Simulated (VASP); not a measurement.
Sr, 1 atom in the cell. The structure is cubic, space group Fm-3m (No. 225). The conventional cell has a = 5.957 Å, b = 5.957 Å, c = 5.957 Å, α = 90.00°, β = 90.00°, γ = 90.00°. Within 5.5 Å of Sr (site symmetry m-3m) lie 12 Sr at 4.21 Å. 

| Item | Value |
| --- | --- |
| Program | VASP 6.6.1 |
| Task | single point |
| Functional | PBE |
| Potentials or basis | VASP PAW PBE potentials, release 64 (Sr_sv) |
| Cutoff | 520 eV |
| k mesh | 15 × 15 × 15 |
| Occupations | fermi-dirac, width 0.1 eV |
| Spin | no spin polarisation |
| Dipole correction | no |
| Further INCAR settings | ALGO = Normal; EDIFF = 1e-07; NBANDS = 11 |

Potentials or basis: VASP PAW PBE potentials, release 64 (Sr_sv).

The run is started by

```console
$ cat potpaw_PBE.64/Sr_sv/POTCAR > POTCAR
$ mpirun -np 1 vasp_std > vasp.out
```

Hardware: 1 thread of Intel Xeon 8481C, with other jobs on the host.

Task: How long does it take, and how much memory?

Result: Run time: 21 s on 1 thread of Intel Xeon 8481C (shared host), peak memory 0.22 GiB. Counts: scf iterations 12, k points 120.
